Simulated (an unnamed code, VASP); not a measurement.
# SiC in VASP and in the unnamed code

INCAR

```
SYSTEM = SiC
PREC = Accurate
ENCUT = 520
EDIFF = 1E-6
ISMEAR = 0
SIGMA = 0.05
LREAL = .FALSE.
LASPH = .TRUE.
NELM = 100
ALGO = Normal
ISIF = 2
LWAVE = .FALSE.
LCHARG = .FALSE.
GGA = CA
NBANDS = 16
```

The input KPOINTS:

```
regular mesh
0
G
  12 12 6
  0 0 0
```

Contents of POSCAR:

```
SiC
1.0
    3.0561890961      0.0000000000      0.0000000000
   -1.5280945481      2.6467373960      0.0000000000
    0.0000000000      0.0000000000      5.0161734257
Si C
2 2
Direct
    0.3333333333      0.6666666667      0.0046041256
    0.6666666667      0.3333333333      0.5046041256
    0.3333333333      0.6666666667      0.3953475106
    0.6666666667      0.3333333333      0.8953475106
```

Input for the unnamed code:

```yaml
crystal:
  lattice:
    - [3.0561890961, 0.0, 0.0]
    - [-1.5280945481, 2.646737396, 0.0]
    - [0.0, 0.0, 5.0161734257]
  atoms:
    - { symbol: Si, position: [0.3333333333, 0.6666666667, 0.0046041256] }
    - { symbol: Si, position: [0.6666666667, 0.3333333333, 0.5046041256] }
    - { symbol: C, position: [0.3333333333, 0.6666666667, 0.3953475106] }
    - { symbol: C, position: [0.6666666667, 0.3333333333, 0.8953475106] }
basis:
  ecutwfc: 520.0
kpoints:
  mp_grid: { grid: [12, 12, 6] }
hamiltonian:
  xc: lda
  pseudopotentials: { kind: paw, paw: { folder: soft_1 } }
scf:
  occupations: { method: gaussian, width: 0.05 }
output:
  forces: true
  stress: true
  eigenvalues: true
```

Alike in both runs: task single point; functional LDA; k mesh 12 × 12 × 6; occupations gaussian, width 0.05 eV; no spin polarisation.

|  | VASP | unnamed code |
| --- | --- | --- |
| version | VASP 6.6.1 | unnamed code |
| potentials or method | VASP PAW LDA potentials, release 64 (Si, C), cutoff 520 eV | scalar-relativistic, plane waves, PAW |
| valence electrons in the cell | 16 | 16 |

```csv
,VASP,unnamed code,unnamed code less VASP
gap on the k mesh at the Fermi level (eV),2.12,2.14,+0.016
least direct gap on the mesh (eV),4.08,4.10,+0.014
pressure (GPa),1.1,0.7,-0.38
"traceless stress, the component that is largest in VASP (GPa)",-5.20,-5.17,+0.023
rms of the force components (eV/Å),0.671,0.670,-0.0010
```

LDA's correlation is that of Perdew and Zunger in VASP and of Perdew and Wang (1992) in the unnamed code. Atom by atom the forces differ by 0.001 eV/Å (rms over components).

Cost of the runs:

- unnamed code: 9.2 s of wall time on 1 thread of an Arm Neoverse N1, started by `dft run input.yaml --threads 1 --pin off --max-ram 2048MiB --backend cpu --events-out ev --progress --plain --runs-dir out`.

Each time is that of a single run on a host shared with other jobs, which can slow it. A run may also have computed things that aren't shown. The unnamed code was a development build.
